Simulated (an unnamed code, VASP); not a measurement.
## CdSe: VASP beside the unnamed code

POSCAR

```
CdSe
1.0
    0.0000000000      3.0362146116      3.1110484750
    3.0362146116      0.0000000000      3.1110484750
    3.0362146116      3.0362146116      0.0000000000
Cd Se
1 1
Direct
    0.0000000000      0.0000000000      0.0000000000
    0.2500000000      0.2500000000      0.2500000000
```

INCAR.step1

```
SYSTEM = CdSe
PREC = Accurate
ENCUT = 500
ISMEAR = 0
SIGMA = 0.02
LREAL = .False.
LASPH = .True.
NELM = 120
GGA = PE
ALGO = Normal
EDIFF = 1E-5
LWAVE = .True.
LCHARG = .False.
GGA_COMPAT = .False.
IBRION = 2
EDIFFG = -0.01
NELMIN = 4
NSW = 100
```

File INCAR.step2:

```
SYSTEM = CdSe
PREC = Accurate
ENCUT = 500
EDIFF = 1E-7
ISMEAR = 0
SIGMA = 0.02
LREAL = .False.
LASPH = .True.
NELM = 120
ALGO = Normal
ISIF = 2
LWAVE = .False.
LCHARG = .False.
METAGGA = R2SCAN
LMIXTAU = .True.
IBRION = 2
NSW = 60
EDIFFG = -0.002
ISTART = 1
GGA_COMPAT = .False.
NELMIN = 4
```

Contents of KPOINTS:

```
regular mesh
0
Gamma
  6 6 6
  0 0 0
```

Input for the unnamed code:

```yaml
crystal:
  lattice:
    - [0.0, 3.0362146116, 3.111048475]
    - [3.0362146116, 0.0, 3.111048475]
    - [3.0362146116, 3.0362146116, 0.0]
  atoms:
    - { symbol: Cd, position: [0.0, 0.0, 0.0] }
    - { symbol: Se, position: [0.25, 0.25, 0.25] }
basis:
  ecutwfc: 500
kpoints:
  mp_grid: { grid: [6, 6, 6] }
hamiltonian:
  xc: r2scan
  pseudopotentials: { kind: paw, paw: { folder: soft_1 } }
scf:
  occupations: { method: gaussian, width: 0.02 }
output:
  forces: true
  stress: true
  eigenvalues: true
relax:
  adjacent_minimum: "off"
  f_tol: 0.002
  max_steps: 40
```

Change from the starting cell: strained cell.

Alike in both runs: task relaxation of the atoms; functional r2SCAN; k mesh 6 × 6 × 6; occupations gaussian, width 0.02 eV; no spin polarisation.

|  | VASP | unnamed code |
| --- | --- | --- |
| version | VASP 6.6.1 | unnamed code |
| potentials or method | VASP PAW PBE potentials, release 64 (Cd, Se) | scalar-relativistic, plane waves, PAW |
| plane-wave cutoff (eV) | 500 | 500 |
| valence electrons in the cell | 18 | 36 |

The unnamed code gave:

| Item | Value |
| --- | --- |
| gap on the k mesh at the Fermi level, each at its own relaxed structure (eV) | 1.02 |

What did VASP give for the same quantities?

gap on the k mesh at the Fermi level, each at its own relaxed structure (eV): 1.01.

VASP's potentials were made for PBE, not for r2SCAN. VASP's potentials hold 18 valence electrons a cell and the unnamed code's 36, so a difference there can come from the potentials and not from the codes. The unnamed code's warnings: stress scf threshold loose.

Noted on VASP's run: the relaxation stopped at its first step, so nothing moved.

How long it took:

|  | VASP | unnamed code |
| --- | --- | --- |
| wall time | not given | 4.4 s |
| run on | 1 core | 4 threads |
| processor | Intel Xeon Platinum 8375C (Ice Lake) | Arm Neoverse V2 |
| launch command | `mpirun -np 1 vasp_std > vasp.out` | `dft run input.yaml --threads 4 --pin off --max-ram 10240MiB --backend cpu --events-out ev --progress --plain --runs-dir out` |

Each time is that of a single run on a host shared with other jobs, which can slow it. The unnamed code's time covers its whole relaxation. The unnamed code was a development build. These times show the scale of the cost.
